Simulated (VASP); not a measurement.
Set up this calculation in VASP 6.6.1, as the native input.

```
Task                   : single point
Functional             : LDA
Potentials or basis    : VASP PAW LDA potentials, release 64 (Al)
Cutoff                 : 400 eV
k mesh                 : 15 × 15 × 1
Occupations            : methfessel-paxton, width 0.1 eV
Spin                   : no spin polarisation
Dipole correction      : yes
Further INCAR settings : ALGO = Normal; EDIFF = 1e-06; NBANDS = 14; NELMDL = -8
```

The structure of Al lies in POSCAR:

```
Al
1.0
    1.4417098911      2.4971147811      0.0000000000
   -2.8834197822      0.0000000000      0.0000000000
    0.0000000000      0.0000000000     29.3775404144
Al
4
Direct
    0.6666666667      0.3333333333      0.5640452600
    0.3333333333      0.6666666667      0.6422084044
    0.0000000000      0.0000000000      0.7179637270
    0.6666666667      0.3333333333      0.7953936476
```

One way to write it, as run:

INCAR

```
SYSTEM = Al
PREC     = Accurate       ! precision mode
ENCUT    = 400            ! plane-wave cutoff, eV
EDIFF    = 1E-6           ! SCF threshold, eV
ISMEAR   = 1              ! smearing method
SIGMA    = 0.1            ! smearing width, eV
LREAL    = .FALSE.        ! projectors in reciprocal space
LASPH    = .TRUE.         ! aspherical terms in the spheres
NELM     = 120            ! most SCF steps
ALGO     = Normal         ! electronic algorithm
ISIF     = 2              ! what is computed and relaxed
LWAVE    = .FALSE.        ! write WAVECAR
LCHARG   = .FALSE.        ! write CHGCAR
LDIPOL   = .TRUE.       
IDIPOL   = 3            
DIPOL    = 0.5 0.5 0.680
GGA      = CA             ! functional
NBANDS   = 14             ! bands
GGA_COMPAT= .FALSE.      
NELMDL   = -8
```

KPOINTS

```
regular mesh
0
G
  15 15 1
  0 0 0
```

Potentials or basis: VASP PAW LDA potentials, release 64 (Al).

Launch:

```console
$ cat potpaw_LDA.64/Al/POTCAR > POTCAR
$ mpirun -np 1 vasp_std > vasp.out
```

It gave:

```yaml
Largest_force: 0.104 eV/Å
Band_gap_on_the_k_mesh: zero (bands 6 and 7 overlap by 1.93 eV)
```

It took 100 s on 1 thread of Intel Xeon 8481C, on a shared host, peak memory 0.22 GiB.
